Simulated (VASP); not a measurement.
The system is InSb.

```
In Sb
1.0
     0.00000    3.07351    3.07351
     3.07351    0.00000    3.07351
     3.07351    3.07351    0.00000
In Sb
1 1
Direct
  0.00000 0.00000 0.00000
  0.50000 0.50000 0.50000
```

| Item | Value |
| --- | --- |
| Program | VASP 6.6.1 |
| Task | relaxation of cell and atoms |
| Functional | LDA |
| Potentials or basis | VASP PAW LDA potentials, release 64 (In_d, Sb) |
| Cutoff | 500 eV |
| k mesh | 12 × 12 × 12 |
| Occupations | gaussian, width 0.1 eV |
| Spin | no spin polarisation |

At the start: pressure -4.0 GPa; volume 29.03 Å³/atom.

**Question.** Where does the relaxation end?

**Answer.** Over 3 steps the energy falls by 30.8 meV/atom and the volume is 26.78 Å³/atom (-7.8 %); space group Fm-3m (No. 225, to 0.1 Å) before and after.

Step by step:
```
step  energy change (eV)  largest force (eV/Å)  pressure (GPa)  volume (Å³)
   1              0.0000                0.0000           -4.05        58.07
   2             -0.0538                0.0000            1.77        52.12
   3             -0.0615                0.0000            0.00        53.56
```

Final structure:
```cif
data_structure
_symmetry_space_group_name_H-M 'P 1'
_symmetry_Int_Tables_number 1
_cell_length_a 4.2310
_cell_length_b 4.2310
_cell_length_c 4.2310
_cell_angle_alpha 60.000
_cell_angle_beta 60.000
_cell_angle_gamma 60.000
_cell_volume 53.56
loop_
_atom_site_label
_atom_site_type_symbol
_atom_site_fract_x
_atom_site_fract_y
_atom_site_fract_z
_atom_site_occupancy
In1 In 0.00000 0.00000 0.00000 1
Sb1 Sb 0.50000 0.50000 0.50000 1
```

The LDA cell relaxation behind this (2 atoms in its input) took 34 s (wall time) on one MPI rank of Intel Xeon 6975P-C (Granite Rapids). Launch command: `mpirun -np 1 vasp_std > vasp.out`. The host was shared with other jobs, which can slow a run.
